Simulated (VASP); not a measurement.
## WS2: single point with PBEsol

WS2:

```
W S
1.0
     3.12127    0.00000    0.00000
    -1.56063    2.70310    0.00000
     0.00000    0.00000   18.50478
W S
3 6
Cartesian
  1.5606 0.9010 12.2081
  0.0000 1.8021 18.1790
  0.0000 1.8021 6.2371
  1.5606 0.9010 19.7489
  1.5606 0.9010 7.8091
  0.0000 1.8021 13.7797
  1.5606 0.9010 16.6071
  1.5606 0.9010 4.6673
  0.0000 1.8021 10.6365
```

- Program: VASP 6.6.1
- Task: single point
- Functional: PBEsol
- Potentials or basis: VASP PAW PBE potentials, release 64 (W_sv, S)
- Cutoff: 520 eV
- k mesh: 12 × 12 × 1
- Occupations: gaussian, width 0.02 eV
- Spin: no spin polarisation

```
Pressure               : 3.1 GPa
Largest force          : 0.024 eV/Å
Band gap on the k mesh : 0.96 eV (least direct gap 1.98 eV)
```

Forces on the atoms (eV/Å):
```
W    0.000  0.000  0.000
W    0.000  0.000  0.001
W    0.000  0.000 -0.001
S    0.000  0.000  0.024
S    0.000  0.000  0.021
S    0.000  0.000  0.021
S    0.000  0.000 -0.021
S    0.000  0.000 -0.024
S    0.000  0.000 -0.021
```

Levels at points of the mesh, in eV from the valence-band top:
```tsv
k point	band 36	band 37	band 38	band 39	band 40	band 41	band 42	band 43
(0.00, 0.00, 0.00)	-1.49	-1.33	-0.17	0.00	2.42	2.42	2.43	2.43
(0.50, 0.00, 0.00)	-1.72	-1.65	-1.56	-1.44	2.51	2.54	2.55	2.63
```

It took 90 s on 1 thread of Intel(R) Xeon(R) 6975P-C (Granite Rapids), on a shared host, peak memory 0.32 GiB.

Caveat: the cell stands under pressure; the PAW data sets were made with another functional, which shifts forces and pressure a little; spin-orbit coupling is left out, which moves the levels of the heavy elements; this functional lacks dispersion, which binds layers or chains, so the pressure and a relaxed spacing across them are unreliable. A k mesh can miss the band edges.
